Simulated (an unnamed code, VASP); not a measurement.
# Bi2TeO3: VASP beside the unnamed code

```xyz
6
Lattice="5.9374 0.0000 0.0000 -2.9687 5.1419 0.0000 0.0000 0.0000 8.6861" Properties=species:S:1:pos:R:3 pbc="T T T"
Bi    0.0000    0.0000    1.4148
Bi    0.0000    0.0000    7.2713
Te    0.0000    0.0000    4.3430
O     1.5869    0.0000    0.0000
O    -0.7934    1.3743    0.0000
O     2.1752    3.7676    0.0000
```

Alike in both runs: functional PBE; k mesh 6 × 6 × 2; occupations gaussian, width 0.1 eV; no spin polarisation.

The unnamed code relaxed the structure, and its values are those at the end. VASP's run is a single point on that final structure, the one shown.

|  | VASP | unnamed code |
| --- | --- | --- |
| version | VASP 6.6.1 | unnamed code |
| potentials or method | VASP PAW PBE potentials, release 64 (Bi_d, Te, O) | scalar-relativistic, plane waves, PAW |
| plane-wave cutoff (eV) | 520 | 420 |
| valence electrons in the cell | 54 | 64 |

```csv
,VASP,unnamed code,unnamed code less VASP
gap on the k mesh at the Fermi level (eV),0.88,0.88,-0.003
least direct gap on the mesh (eV),0.88,0.88,-0.003
pressure (GPa),0.2,0.1,-0.08
rms of the force components (eV/Å),0.046,0.006,-0.0401
```

VASP's potentials hold 54 valence electrons a cell and the unnamed code's 64, so a difference there can come from the potentials and not from the codes.

Neither program's run includes spin-orbit coupling.

How long it took:

- unnamed code: 189 s of wall time on 1 thread of an Arm Neoverse V2, started by `dft run input.yaml --threads 1 --pin off --max-ram 2560MiB --backend cpu --events-out ev --progress --plain --runs-dir out`.

Each time is that of a single run on a shared host, so it is rough. The unnamed code's time covers its whole relaxation, of 25 steps. The unnamed code was a development build.
